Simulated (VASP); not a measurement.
# La14BeO24 (a cell with a defect) in VASP: single point with r2SCANh

Aim: the single point of La14BeO24 (a cell with a defect) with r2SCANh.

Program: VASP 6.6.1. These are calculated values, not measurements. Logs are shortened: lines on timing, memory, paths and dates and some standing lists are left out, and cuts for length are marked.

## (1) The cell of the first run

The cell holds a defect, 39 atoms: a = 7.881 Å, b = 7.881 Å, c = 12.376 Å, α = 90.00°, β = 90.00°, γ = 120.00°.

## (2) Single point, r2SCANh

Input file POSCAR:

```
La14BeO24
1.0
    7.8811453700     -0.0000000600      0.0000000000
   -3.9405726400      6.8252721300      0.0000000000
    0.0000000000      0.0000000000     12.3757188400
La O Be
14 24 1
Direct
    0.3328496300      0.1188622800      0.3652455200
    0.1477913800      0.3219694900      0.1081977400
    0.3526125500      0.1745408400      0.8761267600
    0.1445525100      0.8208836900      0.1096617900
    0.3436528000      0.6725035600      0.8849631600
    0.1607637800      0.8232656000      0.6024715600
    0.9003884900      0.2452868100      0.3873500500
    0.6667595700      0.3300894700      0.1208944000
    0.8359725500      0.1729567200      0.8639391000
    0.6478178400      0.3279479400      0.6204859400
    0.7825605000      0.6567925100      0.3766925600
    0.6643076900      0.8412996500      0.1238407500
    0.8320098200      0.6660634600      0.8784889000
    0.6402136400      0.8234570200      0.6272684600
    0.3082439800      0.1516823500      0.1722325900
    0.2004843800      0.4334477500      0.3053310500
   -0.0442054000     -0.0133688900      0.0154621000
    0.3154059300      0.1209349700      0.6964323000
    0.1724294900      0.3359662300      0.8900553900
    0.0077027800     -0.0152738600      0.4502079100
    0.3278278000      0.6633370100      0.0845111500
    0.2359500300      0.8038132500      0.2965071600
   -0.0634672500      0.4619828500      0.0068230800
    0.3224466500      0.6954479600      0.6922740000
    0.1696443100      0.8353463100      0.9030656300
   -0.0603928900      0.5094465500      0.4896596900
    0.8489091600      0.1628215700      0.1976806900
    0.6594249500      0.3222049900      0.3162067500
    0.5612897800      0.0554803800     -0.0080472600
    0.8150187600      0.1504327600      0.6690158100
    0.6729598400      0.3445297900      0.8093443900
    0.4824992300      0.0318225600      0.5038049600
    0.8343262300      0.6771508500      0.1845258900
    0.5621781700      0.7632484600      0.3048400800
    0.5494665300      0.4942052100     -0.0062154900
    0.8588316700      0.7006913200      0.6878155400
    0.6603871400      0.8293615800      0.8213340000
    0.5593354800      0.5265756000      0.5138064100
    0.3329193100      0.6679057300      0.3063657300
```

Input file INCAR.step1:

```
PREC = Accurate ; ENCUT = 580
EDIFF = 1E-5 ; ISMEAR = -1
SIGMA = 0.01 ; LREAL = Auto
LASPH = True ; NELM = 200
ALGO = Normal ; ISIF = 2
LWAVE = True ; GGA = PE
NELECT = 304.0 ; NBANDS = 175
GGA_COMPAT = False ; LMAXMIX = 6
```

Input file INCAR.step2:

```
PREC = Accurate ; ENCUT = 580
EDIFF = 1E-6 ; ISMEAR = -1
SIGMA = 0.01 ; LREAL = Auto
LASPH = True ; NELM = 200
ALGO = Normal ; ISIF = 2
LWAVE = False ; LCHARG = True
METAGGA = R2SCAN ; LHFCALC = True
AEXX = 0.1 ; LMIXTAU = True
PRECFOCK = Fast ; LELF = True
LVHAR = True ; ISTART = 1
NELECT = 304.0 ; NBANDS = 175
GGA_COMPAT = False ; LMAXMIX = 6
```

Input file KPOINTS:

```
Automatic mesh
0
Gamma
  1 1 1
```

Potentials or basis: VASP PAW PBE potentials, release 64 (La, O, Be).

Started as:

```
$ cat potpaw_PBE.64/La/POTCAR potpaw_PBE.64/O/POTCAR potpaw_PBE.64/Be/POTCAR > POTCAR
$ cp INCAR.step1 INCAR
$ mpirun -np 1 vasp_gam > vasp.out
$ cp INCAR.step2 INCAR
$ mpirun -np 1 vasp_gam > vasp.out
```

OUTCAR:

```text
PREC = Accurate
   ENCUT = 580
   EDIFF = 1E-6
   ISMEAR = -1
   LREAL = Auto
   LASPH = True
   NELM = 200
   ISIF = 2
   METAGGA = R2SCAN
   LHFCALC = True
   AEXX = 0.1
   PRECFOCK = Fast
   ISTART = 1
   NELECT = 304.0

 ion  position               nearest neighbor table
   1  0.333  0.119  0.365-  28 2.33  22 2.36  32 2.37  15 2.42  20 2.47   6 3.57
   2  0.148  0.322  0.108-  27 2.32  21 2.35  15 2.39  16 2.56  17 2.57  19 2.70  23 2.72   5 3.66

   3  0.353  0.175  0.876-  18 2.26  31 2.34  19 2.34  25 2.34  35 2.64  29 2.68
   4  0.145  0.821  0.110-  33 2.31  21 2.35  15 2.39  22 2.45  25 2.56  17 2.69  23 2.77  13 3.57
                             5 3.66
   5  0.344  0.673  0.885-  19 2.30  37 2.30  25 2.31  24 2.40  21 2.47   2 3.66   4 3.66  12 3.68

   6  0.161  0.823  0.602-  24 2.27  36 2.33  18 2.34  32 2.54  26 2.61   1 3.57
   7  0.900  0.245  0.387-  16 2.31  26 2.32  27 2.42  28 2.43  20 2.70
   8  0.667  0.330  0.121-  23 2.32  28 2.42  29 2.47  35 2.49  33 2.50  15 2.53  27 2.57
   9  0.836  0.173  0.864-  19 2.32  31 2.38  37 2.40  30 2.42  29 2.46  23 2.67  17 2.82
  10  0.648  0.328  0.620-  31 2.34  38 2.40  30 2.43  18 2.48  32 2.49  26 2.58  36 2.68
  11  0.783  0.657  0.377-  38 2.29  33 2.40  28 2.43  34 2.44  20 2.46  26 2.50
  12  0.664  0.841  0.124-  21 2.35  34 2.36  27 2.38  17 2.40  33 2.40  29 2.75   5 3.68
  13  0.832  0.666  0.878-  25 2.32  31 2.36  36 2.37  37 2.39  35 2.41  23 2.67  17 2.78   4 3.57

  14  0.640  0.823  0.627-  30 2.29  24 2.33  37 2.41  36 2.48  38 2.52
  15  0.308  0.152  0.172-   4 2.39   2 2.39   1 2.42   8 2.53
  16  0.200  0.433  0.305-  39 1.60   7 2.31   2 2.56
  17  0.956  0.987  0.015-  12 2.40   2 2.57   4 2.69  13 2.78   9 2.82
  18  0.315  0.121  0.696-   3 2.26   6 2.34  10 2.48
  19  0.172  0.336  0.890-   5 2.30   9 2.32   3 2.34   2 2.70
  20  0.008  0.985  0.450-  11 2.46   1 2.47   7 2.70
  21  0.328  0.663  0.085-  12 2.35   4 2.35   2 2.35   5 2.47
  22  0.236  0.804  0.297-  39 1.60   1 2.36   4 2.45
  23  0.937  0.462  0.007-   8 2.32  13 2.67   9 2.67   2 2.72   4 2.77
  24  0.322  0.695  0.692-   6 2.27  14 2.33   5 2.40
  25  0.170  0.835  0.903-   5 2.31  13 2.32   3 2.34   4 2.56
  26  0.940  0.509  0.490-   7 2.32  11 2.50  10 2.58   6 2.61
  27  0.849  0.163  0.198-   2 2.32  12 2.38   7 2.42   8 2.57
  28  0.659  0.322  0.316-   1 2.33   8 2.42  11 2.43   7 2.43
  29  0.561  0.055  0.992-   9 2.46   8 2.47   3 2.68  12 2.75
  30  0.815  0.150  0.669-  14 2.29   9 2.42  10 2.43
  31  0.673  0.345  0.809-   3 2.34  10 2.34  13 2.36   9 2.38
  32  0.482  0.032  0.504-   1 2.37  10 2.49   6 2.54
  33  0.834  0.677  0.185-   4 2.31  12 2.40  11 2.40   8 2.50
  34  0.562  0.763  0.305-  39 1.57  12 2.36  11 2.44
  35  0.549  0.494  0.994-  13 2.41   8 2.49   3 2.64
  36  0.859  0.701  0.688-   6 2.33  13 2.37  14 2.48  10 2.68
  37  0.660  0.829  0.821-   5 2.30  13 2.39   9 2.40  14 2.41
  38  0.559  0.527  0.514-  11 2.29  10 2.40  14 2.52
  39  0.333  0.668  0.306-  34 1.57  22 1.60  16 1.60

  LATTYP: Found a hexagonal cell.
 ALAT       =     7.8811453700
 C/A-ratio  =     1.5702944507

  Lattice vectors:

 A1 = (   7.8811453700,  -0.0000000600,   0.0000000000)
 A2 = (  -3.9405726400,   6.8252721300,   0.0000000000)
 A3 = (   0.0000000000,   0.0000000000,  12.3757188400)

Analysis of symmetry for initial positions (statically):
=====================================================================
 Subroutine PRICEL returns:
 Original cell was already a primitive cell.

 Routine SETGRP: Setting up the symmetry group for a
 hexagonal supercell.

 Subroutine GETGRP returns: Found  1 space group operations
 (whereof  1 operations were pure point group operations)
 out of a pool of 24 trial point group operations.

The static configuration has the point symmetry C_1 .

Analysis of symmetry for dynamics (positions and initial velocities):
=====================================================================
 Subroutine PRICEL returns:
 Original cell was already a primitive cell.

 Routine SETGRP: Setting up the symmetry group for a
 hexagonal supercell.

 Subroutine GETGRP returns: Found  1 space group operations
 (whereof  1 operations were pure point group operations)
 out of a pool of 24 trial point group operations.

The dynamic configuration has the point symmetry C_1 .

 Subroutine INISYM returns: Found  1 space group operations
 (whereof  1 operations are pure point group operations),
 and found     1 'primitive' translations

----------------------------------------------------------------------------------------

                                     Primitive cell

  volume of cell :     665.7018

  direct lattice vectors                    reciprocal lattice vectors
     7.881145370 -0.000000060  0.000000000     0.126885111  0.073257152  0.000000000
    -3.940572640  6.825272130  0.000000000     0.000000001  0.146514305  0.000000000
     0.000000000  0.000000000 12.375718840     0.000000000  0.000000000  0.080803387

  length of vectors
     7.881145370  7.881145372 12.375718840     0.146514305  0.146514305  0.080803387

  position of ions in fractional coordinates (direct lattice)
     0.332849630  0.118862280  0.365245520
     0.147791380  0.321969490  0.108197740
     0.352612550  0.174540840  0.876126760
     0.144552510  0.820883690  0.109661790
     0.343652800  0.672503560  0.884963160
     0.160763780  0.823265600  0.602471560
[... 31 lines left out ...]
     0.559335480  0.526575600  0.513806410
     0.332919310  0.667905730  0.306365730

  ion indices of the primitive-cell ions
   primitive index   ion index
                 1           1
                 2           2
                 3           3
                 4           4
                 5           5
                 6           6
[... 31 lines left out ...]
                38          38
                39          39

----------------------------------------------------------------------------------------

 KPOINTS: Automatic mesh

Automatic generation of k-mesh.
 Grid dimensions read from file:
 generate k-points for:    1    1    1

 Generating k-lattice:

  Cartesian coordinates                     Fractional coordinates (reciprocal lattice)
     0.126885111  0.073257152  0.000000000     1.000000000  0.000000000  0.000000000
     0.000000001  0.146514305  0.000000000     0.000000000  1.000000000  0.000000000
     0.000000000  0.000000000  0.080803387     0.000000000  0.000000000  1.000000000

  Length of vectors
     0.146514305  0.146514305  0.080803387

  Shift w.r.t. Gamma in fractional coordinates (k-lattice)
     0.000000000  0.000000000  0.000000000

 Subroutine IBZKPT returns following result:
 ===========================================

 Found      1 irreducible k-points:

 Following reciprocal coordinates:
            Coordinates               Weight
  0.000000  0.000000  0.000000      1.000000
   k-points           NKPTS =      1   k-points in BZ     NKDIM =      1   number of bands    NBANDS=    175
   number of dos      NEDOS =    301   number of ions     NIONS =     39
   total plane-waves  NPLWV = 401408
   dimension x,y,z NGX =    64 NGY =   64 NGZ =   98
   dimension x,y,z NGXF=   128 NGYF=  128 NGZF=  196
   ions per type =              14  24   1
   NGX,Y,Z   is equivalent  to a cutoff of  13.50, 13.50, 13.16 a.u.
   NGXF,Y,Z  is equivalent  to a cutoff of  27.00, 27.00, 26.33 a.u.
 SYSTEM =  unknown system
   PREC   = accura    normal or accurate (medium, high low for compatibility)
   ISTART =      1    job   : 0-new  1-cont  2-samecut
   ICHARG =      0    charge: 1-file 2-atom 10-const
   ISPIN  =      1    spin polarized calculation?
   LNONCOLLINEAR =      F non collinear calculations
   LSORBIT =      F    spin-orbit coupling
   LASPH  =      T    aspherical Exc in radial PAW
   ENCUT  =  580.0 eV  42.63 Ry    6.53 a.u.  15.48 15.48 24.30*2*pi/ulx,y,z
   NELM   =    200;   NELMIN=  2; NELMDL=  0     # of ELM steps
   EDIFF  = 0.1E-05   stopping-criterion for ELM
   LREAL  =      T    real-space projection
   EDIFFG = 0.1E-04   stopping-criterion for IOM
   NSW    =      0    number of steps for IOM
   IBRION =     -1    ionic relax: 0-MD 1-quasi-New 2-CG
   NFREE  =      0    steps in history (QN), initial steepest desc. (CG)
   ISIF   =      2    stress and relaxation
   ISYM   =      3    0-nonsym 1-usesym 2-fastsym
   POTIM  = 0.5000    time-step for ionic-motion
   TEBEG  =    0.0;   TEEND  =   0.0 temperature during run
   PSTRESS=    0.0 pullay stress
   NELECT =     304.0000    total number of electrons
   NUPDOWN=      -1.0000    fix difference up-down
   EMIN   =  10.00;   EMAX   =-10.00  energy-range for DOS
   EFERMI =   0.00;   METHOD = LEGACY
   ISMEAR =    -1;   SIGMA  =   0.01  broadening in eV -4-tet -1-fermi 0-gaus
   EFERMI_NEDOS =   21; number of points for ismear=-14 and -15
   IALGO  =     38    algorithm
   IMIX   =      1    mixing-type and parameters
     AMIX     =   0.40;   BMIX     =  1.00
     AMIX_MAG =   1.60;   BMIX_MAG =  1.00
  volume/ion in A,a.u.               =      17.07       115.19
  Fermi-wavevector in a.u.,A,eV,Ry     =   1.260684  2.382347 21.624055  1.589323
  Thomas-Fermi vector in A             =   2.394181
   LORBIT       =      0    0 simple, 1 ext, 2 COOP (PROOUT), +10 PAW based schemes
   METAGGA = R2SCAN    functional components
   LHFCALC =     T    Hartree Fock is set to
   PRECFOCK=fast      Normal, Fast or Accurate (Low or Medium for compatibility)
   ENCUT4O =  -1.0   cutoff for four orbital integrals eV
   NKREDX  =     1    reduce k-point grid by
   NKREDY  =     1    reduce k-point grid by
   NKREDZ  =     1    reduce k-point grid by
   AEXX    =    0.1000 exact exchange contribution
   HFSCREEN=    0.0000 screening length (either q_TF or 0.3 A-1)
   HFSCREENC=   0.0000 screening length for correlation (either q_TF or 0.3 A-1)
   ENCUTFOCK=  -1.0 apply spherical cutoff to Coloumb kernel
   IVDW    =     0    specifies the selected vdW correction
   LEPSILON=     F    determine dielectric tensor
   LRPA    =     F    only Hartree local field effects (RPA)
 non-spin polarized calculation
  energy-cutoff  :      580.00
  volume of cell :      665.70
 maximum number of plane-waves:     10573
 NGX is ok and might be reduce to    64
  NGX = 32; NGY = 32; NGZ = 50

 number of electron     304.0000003 magnetization

 Free energy of the ion-electron system (eV)
  ---------------------------------------------------
  ext. energy  EPLUGINS =         0.00000000
  ---------------------------------------------------
  free energy    TOTEN  =      -667.00081111 eV

  energy without entropy =     -667.00081111  energy(sigma->0) =     -667.00081111

 E-fermi :   4.4427     XC(G=0):  -9.6369

 val. band max:        4.1307338445   @ k =   0.0000   0.0000   0.0000
 cond. band min:       8.9657245120   @ k =   0.0000   0.0000   0.0000
 fundamental gap:      4.8349906675
 Fermi energy:         4.4427443223

 k-point     1 :       0.0000    0.0000    0.0000
  band No.  band energies     occupation
      1     -27.8017      2.00000
      2     -27.6458      2.00000
      3     -27.4946      2.00000
      4     -27.4179      2.00000
      5     -27.3738      2.00000
      6     -27.2924      2.00000
[... 156 lines left out ...]
    163      10.2803      0.00000
    164      10.3519      0.00000
 [bands above 164 left out]

------------------------ aborting loop because EDIFF is reached ----------------------------------------

  FORCE on cell =-STRESS in cart. coord.  units (eV):
  Direction    XX          YY          ZZ          XY          YZ          ZX
  --------------------------------------------------------------------------------------
  -------------------------------------------------------------------------------------
  Total       39.6674026     31.2990237     39.3569461      6.5603969     -1.2454929     -3.9248191
  in kB       95.4694904     75.3289010     94.7222993     15.7892302     -2.9975891     -9.4460554
  external PRESSURE =      88.5068969 kB  Pullay stress =       0.0000000 kB

 VOLUME and BASIS-vectors are now :
 -----------------------------------------------------------------------------
  energy-cutoff  :      580.00
  volume of cell :      665.70
      direct lattice vectors                 reciprocal lattice vectors
     7.881145370 -0.000000060  0.000000000     0.126885111  0.073257152  0.000000000
    -3.940572640  6.825272130  0.000000000     0.000000001  0.146514305  0.000000000
     0.000000000  0.000000000 12.375718840     0.000000000  0.000000000  0.080803387

 POSITION                                       TOTAL-FORCE (eV/Angst)
 -----------------------------------------------------------------------------------
      2.15485      0.81127      4.52018         0.057899      0.029811     -0.027754
     -0.10398      2.19753      1.33902        -0.009219      0.023033     -0.042355
      2.09120      1.19129     10.84270        -0.015162     -0.003872     -0.024674
     -2.09551      5.60275      1.35714         0.000212     -0.020141     -0.058556
      0.05833      4.59002     10.95206        -0.000057     -0.009127      0.018266
     -1.97714      5.61901      7.45602        -0.005604     -0.031282      0.034632
[... 31 lines left out ...]
      2.33319      3.59402      6.35872         0.084428      0.012036     -0.045958
     -0.00815      4.55864      3.79150         0.049193     -0.010805      0.049179
 -----------------------------------------------------------------------------------
    total drift:                                0.002602     -0.002248      0.001498

  FREE ENERGIE OF THE ION-ELECTRON SYSTEM (eV)
  ---------------------------------------------------
  free  energy   TOTEN  =      -667.0008111117 eV

  energy  without entropy=     -667.0008111117  energy(sigma->0) =     -667.00081111
```

Wall time 62 min (1 thread of Intel Xeon 8259CL, shared host); peak memory 1 GiB.

What came out:

| Item | Value |
| --- | --- |
| Free energy | -667.0008 eV |
| Largest force | 0.153 eV/Å |

Forces on the atoms (eV/Å):
```
La   0.058  0.030 -0.028
La  -0.009  0.023 -0.042
La  -0.015 -0.004 -0.025
La   0.000 -0.020 -0.059
La   0.000 -0.009  0.018
La  -0.006 -0.031  0.035
La  -0.025  0.024  0.021
La   0.006  0.008  0.037
La   0.023  0.007 -0.028
La   0.017  0.033  0.051
La   0.021 -0.044  0.010
La  -0.010 -0.005 -0.044
La   0.012  0.016 -0.026
La   0.000  0.001  0.030
O    0.019 -0.005 -0.060
O   -0.013  0.129 -0.053
O    0.003 -0.017  0.001
O    0.081 -0.027  0.029
O    0.010  0.005  0.055
O   -0.006 -0.052 -0.052
O   -0.009  0.005  0.074
O    0.087 -0.070 -0.011
O   -0.015  0.009  0.035
O   -0.011  0.092  0.014
O    0.021  0.000 -0.010
O   -0.081  0.008 -0.030
O   -0.001  0.017 -0.062
O   -0.015  0.001  0.025
O   -0.013 -0.013  0.043
O   -0.094 -0.053 -0.021
O    0.004  0.001  0.043
O   -0.004  0.038  0.019
O   -0.004 -0.007 -0.049
O   -0.137 -0.062 -0.031
O   -0.014  0.002  0.043
O   -0.008 -0.024 -0.023
O   -0.004 -0.007  0.065
O    0.084  0.012 -0.046
Be   0.049 -0.011  0.049
```

Caveat: the k points lie up to 0.92 Å⁻¹ apart, too coarse for converged energies, forces and pressures; the cell carries a net charge on a neutralising background, which shifts energy and pressure; the cell is charged against a uniform background, so pressure and absolute levels hang on convention; the PAW data sets were made with another functional, which shifts forces and pressure a little; spin-orbit coupling is left out, which moves the levels of the heavy elements.
